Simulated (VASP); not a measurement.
# MgSe: single point with PBE

The system is MgSe, a slab with vacuum.

```
Mg Se
1.0
     3.89492    0.00000    0.00000
     0.00000    5.50825    0.00000
     0.00000    0.00000   17.89489
Mg Se
3 3
Cartesian
  0.0000 0.0000 7.1897
  1.9475 2.7541 8.9475
  0.0000 0.0000 10.7052
  0.0000 2.7541 6.9754
  1.9475 0.0000 8.9474
  0.0000 2.7541 10.9195
```

```yaml
Program: VASP 6.6.1
Task: single point
Functional: PBE
Potentials_or_basis: VASP PAW PBE potentials, release 64 (Mg, Se)
Cutoff: 520 eV
k_mesh: 8 × 6 × 1
Occupations: gaussian, width 0.03 eV
Spin: no spin polarisation
```

The largest force is 0.013 eV/Å. The band gap on the k mesh is 0.09 eV (least direct gap 0.11 eV).

Forces in eV/Å, atoms in the order of the input:
```
Mg   0.000  0.000  0.010
Mg   0.000  0.000  0.000
Mg   0.000  0.000 -0.010
Se   0.000  0.000  0.013
Se   0.000  0.000  0.000
Se   0.000  0.000 -0.013
```

Levels at points of the mesh, in eV from the valence-band top:
| k point | band 9 | band 10 | band 11 | band 12 | band 13 | band 14 | band 15 | band 16 |
| --- | --- | --- | --- | --- | --- | --- | --- | --- |
| (0.00, 0.00, 0.00) | -1.30 | -1.10 | -0.07 | -0.02 | 0.09 | 1.90 | 2.59 | 3.74 |
| (0.50, 0.00, 0.00) | -2.02 | -1.74 | -1.64 | -0.62 | 0.87 | 2.41 | 2.46 | 4.21 |
| (0.00, 0.50, 0.00) | -1.29 | -0.98 | -0.31 | 0.00 | 1.76 | 2.57 | 3.16 | 3.86 |
| (0.50, 0.50, 0.00) | -2.09 | -1.88 | -1.24 | -0.52 | 2.16 | 3.75 | 3.75 | 3.99 |

Run time: 4.7 min on 1 thread of Intel(R) Xeon(R) Processor (Emerald Rapids), on a shared host, peak memory 0.48 GiB.

Caveat: semilocal functionals underestimate gaps, and a narrow one can read as zero.
